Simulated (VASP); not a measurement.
**Si: single point with LDA**

Si:

```
Si
1.0
     0.00000    2.71550    2.71550
     2.71550    0.00000    2.71550
     2.71550    2.71550    0.00000
Si
2
Direct
  0.00000 0.00000 0.00000
  0.25000 0.25000 0.25000
```

```yaml
Program: VASP 6.6.1
Task: single point
Functional: LDA
Potentials_or_basis: VASP PAW LDA potentials, release 64 (Si)
Cutoff: 500 eV
k_mesh: 12 × 12 × 12
Occupations: gaussian, width 0.01 eV
Spin: no spin polarisation
Dipole_correction: no
Further_INCAR_settings: ALGO = Normal; EDIFF = 1e-06; NBANDS = 11
```

- Pressure: -1.5 GPa
- Band gap on the k mesh: 0.47 eV (least direct gap 2.52 eV)

Levels at points of the mesh, in eV from the valence-band top:
| k point | band 2 | band 3 | band 4 | band 5 | band 6 | band 7 |
| --- | --- | --- | --- | --- | --- | --- |
| (0.00, 0.00, 0.00) | 0.00 | 0.00 | 0.00 | 2.52 | 2.52 | 2.52 |
| (0.50, 0.00, 0.00) | -6.99 | -1.19 | -1.19 | 1.43 | 3.29 | 3.29 |
| (0.50, 0.50, 0.00) | -7.81 | -2.85 | -2.85 | 0.60 | 0.60 | 9.98 |

Wall time 19 s on 1 thread of Intel(R) Xeon(R) Processor (Emerald Rapids), on a shared host, peak memory 0.14 GiB.

A k mesh can miss the band edges.
